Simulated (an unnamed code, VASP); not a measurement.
MoN2 in VASP and in the unnamed code

File INCAR:

```
ALGO = Normal
EDIFF = 1E-6
ENCUT = 520
GGA = PS
GGA_COMPAT = F
ISIF = 2
ISMEAR = -1
LASPH = T
LCHARG = T
LMAXMIX = 4
LNONCOLLINEAR = T
LORBIT = 11
LORBMOM = T
LREAL = F
LSORBIT = T
LVHAR = T
LWAVE = F
MAGMOM = 0 0 0 0 0 0 0 0 0 0 0 0 0 0 0 0 0 0
NBANDS = 64
NELM = 150
PREC = Accurate
SIGMA = 0.05
```

Contents of KPOINTS:

```
k-points
0
Gamma
  6 6 10
```

The input POSCAR:

```
MoN2
1.0
    4.3480530000      0.0000000000      0.0000000000
    0.0000000000      4.3480530000      0.0000000000
    0.0000000000      0.0000000000      2.7674600000
Mo N
2 4
Direct
    0.0000000000      0.0000000000      0.0000000000
    0.5000000000      0.5000000000      0.0000000000
    0.6116470000      0.8883530000      0.5000000000
    0.3883530000      0.1116470000      0.5000000000
    0.1116470000      0.6116470000      0.5000000000
    0.8883530000      0.3883530000      0.5000000000
```

The input input.yaml:

```yaml
crystal:
  lattice:
    - [4.348053, 0.0, 0.0]
    - [0.0, 4.348053, 0.0]
    - [0.0, 0.0, 2.76746]
  atoms:
    - { symbol: Mo, position: [0.0, 0.0, 0.0] }
    - { symbol: Mo, position: [0.5, 0.5, 0.0] }
    - { symbol: "N", position: [0.611647, 0.888353, 0.5] }
    - { symbol: "N", position: [0.388353, 0.111647, 0.5] }
    - { symbol: "N", position: [0.111647, 0.611647, 0.5] }
    - { symbol: "N", position: [0.888353, 0.388353, 0.5] }
hamiltonian:
  xc: pbesol
  pseudopotentials: { kind: paw_fr }
magnetization:
  noncollinear: true
  spin_orbit: true
kpoints:
  mp_grid: { grid: [6, 6, 10] }
  band_path:
    path:
      - [[0.0, 0.0, 0.0], [0.0, 0.5, 0.0], [0.5, 0.5, 0.0], [0.0, 0.0, 0.0], [0.0, 0.0, 0.5], [0.0, 0.5, 0.5], [0.5, 0.5, 0.5], [0.0, 0.0, 0.5]]
      - [[0.0, 0.5, 0.0], [0.0, 0.5, 0.5]]
      - [[0.5, 0.5, 0.0], [0.5, 0.5, 0.5]]
    npoints: 14
scf:
  occupations: { method: fermi_dirac, width: 0.05 }
  n_extra_bands: 15
output:
  forces: true
  stress: true
  eigenvalues: true
  fatbands: false
```

Alike in both runs: functional PBEsol; k mesh 6 × 6 × 10; occupations fermi-dirac, width 0.05 eV; non-collinear spin, spin-orbit coupling.

|  | VASP | unnamed code |
| --- | --- | --- |
| version | VASP 6.6.1 | unnamed code |
| potentials or method | VASP PAW PBE potentials, release 64 (Mo_sv, N) | unnamed-code PAW |
| plane-wave cutoff (eV) | 520 | 420 |
| valence electrons in the cell | 48 | 48 |
| task | single point | band structure |

|  | VASP | unnamed code | unnamed code less VASP |
| --- | --- | --- | --- |
| pressure (GPa) | -13.5 | -14.1 | -0.56 |
| traceless stress, the component that is largest in VASP (GPa) | -1.16 | -0.85 | +0.310 |
| rms of the force components (eV/Å) | 0.071 | 0.016 | -0.0546 |

VASP's potentials were made for PBE, not for PBEsol. Atom by atom the forces differ by 0.055 eV/Å (rms over components). With one functional, cell and mesh, what is left measures potentials, basis and numerics.

Run times:

- unnamed code: 74 s of wall time on 2 threads of an Arm Neoverse V2, started by `dft run input.yaml --threads 2 --pin off --max-ram 5632MiB --backend cpu --events-out ev --progress --plain --runs-dir out`.

Each run was timed once on a host shared with other jobs, which can slow it. A time includes anything else that the run computed. The unnamed code was a development build.
